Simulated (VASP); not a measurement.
# I (Fd-3m) in VASP: notebook

Runs on I. Level: PBE. Tasks: single point, relaxation of cell and atoms.

Everything below comes from runs of VASP 6.6.1. Logs are shortened: lines on timing, memory, paths and dates and some standing lists are left out, and cuts for length are marked.

**1. The cell of the first run**

Symmetry: Fd-3m, No. 227, cubic system. The conventional cell has a = 7.834 Å, b = 7.834 Å, c = 7.834 Å, α = 90.00°, β = 90.00°, γ = 90.00°. Within 4.5 Å of I (site symmetry -43m) lie 4 I at 3.39 Å.

**2. Single point, PBE**

The input, INCAR:

```
PREC = Accurate
ENCUT = 500
EDIFF = 1E-6
ISMEAR = 0
SIGMA = 0.02
LREAL = False
LASPH = True
NELM = 120
ALGO = Normal
ISIF = 2
LWAVE = False
LCHARG = False
GGA = PE
NBANDS = 14
GGA_COMPAT = False
```

The input, KPOINTS:

```
Automatic mesh
0
Gamma
  6 6 6
```

The input, POSCAR:

```
I
1.0
    0.0000000000      3.9168894851      3.9168894851
    3.9168894851      0.0000000000      3.9168894851
    3.9168894851      3.9168894851      0.0000000000
I
2
Direct
    1.0000000000      1.0000000000      1.0000000000
    0.2500000000      0.2500000000      0.2500000000
```

Potentials or basis: VASP PAW PBE potentials, release 64 (I).

Command:

```console
$ cat potpaw_PBE.64/I/POTCAR > POTCAR
$ mpirun -np 1 vasp_std > vasp.out
```

OUTCAR:

```text
PREC = Accurate
   ENCUT = 500
   EDIFF = 1E-6
   ISMEAR = 0
   LREAL = False
   LASPH = True
   NELM = 120
   ISIF = 2
   GGA = PE

 ion  position               nearest neighbor table
   1  0.000  0.000  0.000-   2 3.39   2 3.39   2 3.39   2 3.39
   2  0.250  0.250  0.250-   1 3.39   1 3.39   1 3.39   1 3.39

  LATTYP: Found a face centered cubic cell.
 ALAT       =     7.8337789702

  Lattice vectors:

 A1 = (   0.0000000000,   3.9168894851,   3.9168894851)
 A2 = (   3.9168894851,   0.0000000000,   3.9168894851)
 A3 = (   3.9168894851,   3.9168894851,   0.0000000000)

Analysis of symmetry for initial positions (statically):
=====================================================================
 Subroutine PRICEL returns:
 Original cell was already a primitive cell.

 Routine SETGRP: Setting up the symmetry group for a
 face centered cubic supercell.

 Subroutine GETGRP returns: Found 48 space group operations
 (whereof 24 operations were pure point group operations)
 out of a pool of 48 trial point group operations.

The static configuration has the point symmetry T_d .
 The point group associated with its full space group is O_h .

Analysis of symmetry for dynamics (positions and initial velocities):
=====================================================================
 Subroutine PRICEL returns:
 Original cell was already a primitive cell.

 Routine SETGRP: Setting up the symmetry group for a
 face centered cubic supercell.

 Subroutine GETGRP returns: Found 48 space group operations
 (whereof 24 operations were pure point group operations)
 out of a pool of 48 trial point group operations.

The dynamic configuration has the point symmetry T_d .
 The point group associated with its full space group is O_h .

 Subroutine INISYM returns: Found 48 space group operations
 (whereof 24 operations are pure point group operations),
 and found     1 'primitive' translations

----------------------------------------------------------------------------------------

                                     Primitive cell

  volume of cell :     120.1860

  direct lattice vectors                    reciprocal lattice vectors
     0.000000000  3.916889485  3.916889485    -0.127652312  0.127652312  0.127652312
     3.916889485  0.000000000  3.916889485     0.127652312 -0.127652312  0.127652312
     3.916889485  3.916889485  0.000000000     0.127652312  0.127652312 -0.127652312

  length of vectors
     5.539318232  5.539318232  5.539318232     0.221100291  0.221100291  0.221100291

  position of ions in fractional coordinates (direct lattice)
     0.000000000  0.000000000  0.000000000
     0.250000000  0.250000000  0.250000000

  ion indices of the primitive-cell ions
   primitive index   ion index
                 1           1
                 2           2

----------------------------------------------------------------------------------------

 KPOINTS: Automatic mesh

Automatic generation of k-mesh.
 Grid dimensions read from file:
 generate k-points for:    6    6    6

 Generating k-lattice:

  Cartesian coordinates                     Fractional coordinates (reciprocal lattice)
    -0.021275385  0.021275385  0.021275385     0.166666667  0.000000000  0.000000000
     0.021275385 -0.021275385  0.021275385     0.000000000  0.166666667  0.000000000
     0.021275385  0.021275385 -0.021275385     0.000000000  0.000000000  0.166666667

  Length of vectors
     0.036850048  0.036850048  0.036850048

  Shift w.r.t. Gamma in fractional coordinates (k-lattice)
     0.000000000  0.000000000  0.000000000

 Subroutine IBZKPT returns following result:
 ===========================================

 Found     16 irreducible k-points:

 Following reciprocal coordinates:
            Coordinates               Weight
  0.000000  0.000000  0.000000      1.000000
  0.166667  0.000000  0.000000      8.000000
  0.333333  0.000000  0.000000      8.000000
  0.500000  0.000000  0.000000      4.000000
  0.166667  0.166667  0.000000      6.000000
  0.333333  0.166667  0.000000     24.000000
[... 8 lines left out ...]
 -0.333333  0.333333  0.166667     24.000000
 -0.333333  0.500000  0.166667     12.000000
   k-points           NKPTS =     16   k-points in BZ     NKDIM =     16   number of bands    NBANDS=     14
   number of dos      NEDOS =    301   number of ions     NIONS =      2
   total plane-waves  NPLWV =  64000
   dimension x,y,z NGX =    40 NGY =   40 NGZ =   40
   dimension x,y,z NGXF=    80 NGYF=   80 NGZF=   80
   ions per type =               2
   NGX,Y,Z   is equivalent  to a cutoff of  12.00, 12.00, 12.00 a.u.
   NGXF,Y,Z  is equivalent  to a cutoff of  24.01, 24.01, 24.01 a.u.
 SYSTEM =  unknown system
   PREC   = accura    normal or accurate (medium, high low for compatibility)
   ISTART =      0    job   : 0-new  1-cont  2-samecut
   ICHARG =      2    charge: 1-file 2-atom 10-const
   ISPIN  =      1    spin polarized calculation?
   LNONCOLLINEAR =      F non collinear calculations
   LSORBIT =      F    spin-orbit coupling
   LASPH  =      T    aspherical Exc in radial PAW
   ENCUT  =  500.0 eV  36.75 Ry    6.06 a.u.  10.10 10.10 10.10*2*pi/ulx,y,z
   NELM   =    120;   NELMIN=  2; NELMDL= -5     # of ELM steps
   EDIFF  = 0.1E-05   stopping-criterion for ELM
   LREAL  =      F    real-space projection
   EDIFFG = 0.1E-04   stopping-criterion for IOM
   NSW    =      0    number of steps for IOM
   IBRION =     -1    ionic relax: 0-MD 1-quasi-New 2-CG
   NFREE  =      0    steps in history (QN), initial steepest desc. (CG)
   ISIF   =      2    stress and relaxation
   ISYM   =      2    0-nonsym 1-usesym 2-fastsym
   POTIM  = 0.5000    time-step for ionic-motion
   TEBEG  =    0.0;   TEEND  =   0.0 temperature during run
   PSTRESS=    0.0 pullay stress
   NELECT =      14.0000    total number of electrons
   NUPDOWN=      -1.0000    fix difference up-down
   EMIN   =  10.00;   EMAX   =-10.00  energy-range for DOS
   EFERMI =   0.00;   METHOD = LEGACY
   ISMEAR =     0;   SIGMA  =   0.02  broadening in eV -4-tet -1-fermi 0-gaus
   EFERMI_NEDOS =   21; number of points for ismear=-14 and -15
   IALGO  =     38    algorithm
   IMIX   =      4    mixing-type and parameters
     AMIX     =   0.40;   BMIX     =  1.00
     AMIX_MAG =   1.60;   BMIX_MAG =  1.00
  volume/ion in A,a.u.               =      60.09       405.53
  Fermi-wavevector in a.u.,A,eV,Ry     =   0.799526  1.510886  8.697424  0.639243
  Thomas-Fermi vector in A             =   1.906647
   LORBIT       =      0    0 simple, 1 ext, 2 COOP (PROOUT), +10 PAW based schemes
   GGA     = PE    functional components
   LHFCALC =     F    Hartree Fock is set to
   AEXX    =    0.0000 exact exchange contribution
   IVDW    =     0    specifies the selected vdW correction
   LEPSILON=     F    determine dielectric tensor
   LRPA    =     F    only Hartree local field effects (RPA)
 non-spin polarized calculation
 Gauss-broadening in eV      SIGMA  =   0.02
  energy-cutoff  :      500.00
  volume of cell :      120.19
 maximum number of plane-waves:      3071
   NGX = 21   NGY = 21   NGZ = 21

 number of electron      13.9999998 magnetization

 Free energy of the ion-electron system (eV)
  ---------------------------------------------------
  ext. energy  EPLUGINS =         0.00000000
  ---------------------------------------------------
  free energy    TOTEN  =        -1.94010862 eV

  energy without entropy =       -1.93863839  energy(sigma->0) =       -1.93937351

 E-fermi :   0.3910     XC(G=0):  -6.4318

 val. band max:        0.3648050363   @ k =  -0.3333   0.3333   0.0000
 cond. band min:       0.4063204422   @ k =  -0.3333   0.1667   0.0000
 fundamental gap:      0.0415154059
 Fermi energy:         0.3909777604

 k-point     1 :       0.0000    0.0000    0.0000
  band No.  band energies     occupation
      1     -12.5346      2.00000
      2     -10.6814      2.00000
      3      -2.1999      2.00000
      4      -2.1999      2.00000
      5      -2.1999      2.00000
      6      -0.4847      2.00000
      7      -0.4847      2.00000
      8      -0.4847      2.00000
      9       4.7945      0.00000
     10       7.2871      0.00000
     11       7.2871      0.00000
     12       8.6067      0.00000
     13       8.6067      0.00000
     14       8.6067      0.00000

 k-point     2 :       0.1667    0.0000    0.0000
  band No.  band energies     occupation
      1     -12.4583      2.00000
      2     -10.7959      2.00000
      3      -2.3013      2.00000
      4      -2.3013      2.00000
      5      -2.2745      2.00000
      6      -0.3549      2.00000
      7      -0.3361      2.00000
      8      -0.3361      2.00000
      9       5.2342      0.00000
     10       7.0355      0.00000
     11       7.0355      0.00000
     12       8.3498      0.00000
     13       9.3329      0.00000
     14       9.3329      0.00000

 k-point     3 :       0.3333    0.0000    0.0000
  band No.  band energies     occupation
      1     -12.2673      2.00000
      2     -11.0615      2.00000
      3      -2.4677      2.00000
      4      -2.4677      2.00000
      5      -2.4432      2.00000
      6      -0.0784      2.00000
      7      -0.0784      2.00000
      8       0.0040      2.00000
      9       6.0372      0.00000
     10       7.0347      0.00000
     11       7.0347      0.00000
     12       7.7122      0.00000
     13       9.0523      0.00000
     14       9.2713      0.00000

 k-point     4 :       0.5000    0.0000    0.0000
  band No.  band energies     occupation
      1     -12.1337      2.00000
      2     -11.2314      2.00000
      3      -2.5388      2.00000
      4      -2.5388      2.00000
      5      -2.5303      2.00000
      6       0.0362      2.00000
      7       0.0362      2.00000
      8       0.2306      2.00000
      9       6.5953      0.00000
     10       6.7450      0.00000
     11       7.3152      0.00000
     12       7.3152      0.00000
     13       8.5133      0.00000
     14       8.5133      0.00000

 k-point     5 :       0.1667    0.1667    0.0000
  band No.  band energies     occupation
      1     -12.4309      2.00000
      2     -10.8358      2.00000
      3      -2.4305      2.00000
      4      -2.4305      2.00000
      5      -2.0381      2.00000
      6      -0.6635      2.00000
      7      -0.1441      2.00000
      8      -0.1441      2.00000
      9       5.3983      0.00000
     10       6.4647      0.00000
     11       7.5278      0.00000
[... 140 lines left out ...]
 k-point    14 :       0.5000    0.3333    0.1667
  band No.  band energies     occupation
      1     -12.0804      2.00000
      2     -11.2950      2.00000
      3      -2.9121      2.00000
      4      -2.7040      2.00000
      5      -1.7372      2.00000
      6      -0.7160      2.00000
      7       0.3186      2.00000
      8       0.4834      0.00000
      9       6.1471      0.00000
     10       6.2446      0.00000
     11       7.7152      0.00000
     12       8.3088      0.00000
     13       9.3012      0.00000
     14       9.3881      0.00000

 k-point    15 :      -0.3333    0.3333    0.1667
  band No.  band energies     occupation
      1     -11.9244      2.00000
      2     -11.4741      2.00000
      3      -3.0093      2.00000
      4      -2.7812      2.00000
      5      -1.6115      2.00000
      6      -0.7107      2.00000
      7       0.4072      0.25203
      8       0.5873      0.00000
      9       5.9736      0.00000
     10       6.2960      0.00000
     11       7.6550      0.00000
     12       8.5457      0.00000
     13       9.0580      0.00000
     14      10.1559      0.00000

 k-point    16 :      -0.3333    0.5000    0.1667
  band No.  band energies     occupation
      1     -11.7049      2.00000
      2     -11.7049      2.00000
      3      -2.9396      2.00000
      4      -2.9396      2.00000
      5      -1.1984      2.00000
      6      -1.1984      2.00000
      7       0.6162      0.00000
      8       0.6162      0.00000
      9       6.0294      0.00000
     10       6.0294      0.00000
     11       8.3325      0.00000
     12       8.3325      0.00000
     13       9.9130      0.00000
     14       9.9140      0.00000

------------------------ aborting loop because EDIFF is reached ----------------------------------------

  FORCE on cell =-STRESS in cart. coord.  units (eV):
  Direction    XX          YY          ZZ          XY          YZ          ZX
  --------------------------------------------------------------------------------------
  -------------------------------------------------------------------------------------
  Total        0.0024163      0.0024163      0.0024163     -0.0000000      0.0000000      0.0000000
  in kB        0.0322112      0.0322112      0.0322112     -0.0000000      0.0000000      0.0000000
  external PRESSURE =       0.0322112 kB  Pullay stress =       0.0000000 kB

 VOLUME and BASIS-vectors are now :
 -----------------------------------------------------------------------------
  energy-cutoff  :      500.00
  volume of cell :      120.19
      direct lattice vectors                 reciprocal lattice vectors
     0.000000000  3.916889485  3.916889485    -0.127652312  0.127652312  0.127652312
     3.916889485  0.000000000  3.916889485     0.127652312 -0.127652312  0.127652312
     3.916889485  3.916889485  0.000000000     0.127652312  0.127652312 -0.127652312

 POSITION                                       TOTAL-FORCE (eV/Angst)
 -----------------------------------------------------------------------------------
      0.00000      0.00000      0.00000         0.000000      0.000000      0.000000
      1.95844      1.95844      1.95844        -0.000000     -0.000000     -0.000000
 -----------------------------------------------------------------------------------
    total drift:                               -0.000000      0.000000      0.000000

  FREE ENERGIE OF THE ION-ELECTRON SYSTEM (eV)
  ---------------------------------------------------
  free  energy   TOTEN  =        -1.9401086239 eV

  energy  without entropy=       -1.9386383918  energy(sigma->0) =       -1.93937351
```

Wall time 13 s (1 thread of Intel Xeon Platinum 8488C (Sapphire Rapids), shared host); peak memory 0.23 GiB.

What came out:

* Free energy: -1.9401 eV
* Pressure: 0.0 GPa
* Band gap on the k mesh: zero (bands 7 and 8 overlap by 1.19 eV)

Levels at points of the mesh, in eV from the Fermi level:
```tsv
k point	band 4	band 5	band 6	band 7	band 8	band 9	band 10	band 11
(0.00, 0.00, 0.00)	-2.59	-2.59	-0.88	-0.88	-0.88	4.40	6.90	6.90
(0.50, 0.00, 0.00)	-2.93	-2.92	-0.35	-0.35	-0.16	6.20	6.35	6.92
(0.50, 0.50, 0.00)	-3.28	-1.72	-1.72	0.31	0.31	5.69	5.69	8.15
```

Caveat: spin-orbit coupling is left out, which moves the levels of the heavy elements.

**3. Relaxation of cell and atoms, PBE**

This run uses another cell than the first one, of 42.69 Å³/atom.

The input, INCAR:

```
  PREC = Accurate
  ENCUT = 500
  EDIFF = 1E-7
  ISMEAR = 0
  SIGMA = 0.02
  LREAL = False
  LASPH = True
  NELM = 120
  ALGO = Normal
  ISIF = 3
  LWAVE = False
  LCHARG = False
  GGA = PE
  IBRION = 2
  NSW = 60
  EDIFFG = -0.02
  GGA_COMPAT = False
  NELMIN = 4
```

The input, KPOINTS:

```
regular mesh
0
Gamma
  6 6 6
```

The input, POSCAR:

```
I
1.0
    0.0000000000      3.4950000000      3.4950000000
    3.4950000000      0.0000000000      3.4950000000
    3.4950000000      3.4950000000      0.0000000000
I
2
Direct
    1.0000000000      1.0000000000      1.0000000000
    0.2500000000      0.2500000000      0.2500000000
```

Potentials or basis: VASP PAW PBE potentials, release 64 (I).

Command:

```console
$ cat potpaw_PBE.64/I/POTCAR > POTCAR
$ mpirun -np 1 vasp_std > vasp.out
```

Wall time 38 s (1 thread of Intel Xeon Platinum 8488C (Sapphire Rapids), shared host); peak memory 0.21 GiB.

It converged, with:

* Free energy: -1.9391 eV
* Relaxed volume: 60.03 Å³/atom
* Relaxed cell: a = 5.538 Å, b = 5.538 Å, c = 5.538 Å, α = 60.00°, β = 60.00°, γ = 60.00°
* Space group after relaxing (to 0.1 Å): Fd-3m (No. 227)
* Energy gained by relaxing: 351.4 meV/atom
* Ionic steps: 4
* Pressure after relaxing: 0.0 GPa
* Band gap on the k mesh: zero (bands 7 and 8 overlap by 1.19 eV)

Step by step:
| step | energy change (eV) | largest force (eV/Å) | pressure (GPa) | volume (Å³) |
| --- | --- | --- | --- | --- |
| 1 | 0.0000 | 0.0000 | 8.94 | 85.38 |
| 2 | -0.7018 | 0.0000 | 0.18 | 118.32 |
| 3 | -0.7027 | 0.0000 | -0.07 | 120.86 |
| 4 | -0.7028 | 0.0000 | 0.01 | 120.07 |

Final structure:
```
I
1.0
     0.00000    3.91562    3.91562
     3.91562    0.00000    3.91562
     3.91562    3.91562    0.00000
I
2
Direct
  0.00000 0.00000 0.00000
  0.25000 0.25000 0.25000
```

Levels at points of the mesh, in eV from the Fermi level:
```csv
k point,band 3,band 4,band 5,band 6,band 7,band 8,band 9,band 10,band 11
"(0.00, 0.00, 0.00)",-2.59,-2.59,-2.59,-0.88,-0.88,-0.88,4.40,6.89,6.89
"(0.50, 0.00, 0.00)",-2.93,-2.93,-2.93,-0.36,-0.36,-0.16,6.20,6.35,6.92
"(0.50, 0.50, 0.00)",-3.29,-3.29,-1.72,-1.72,0.31,0.31,5.69,5.69,8.15
```

Caveat: the volume moved by over 15 % at a fixed basis, so the end points are rough; spin-orbit coupling is left out, which moves the levels of the heavy elements.

The gap in the log of VASP goes by the Fermi energy; the results here count the filled bands.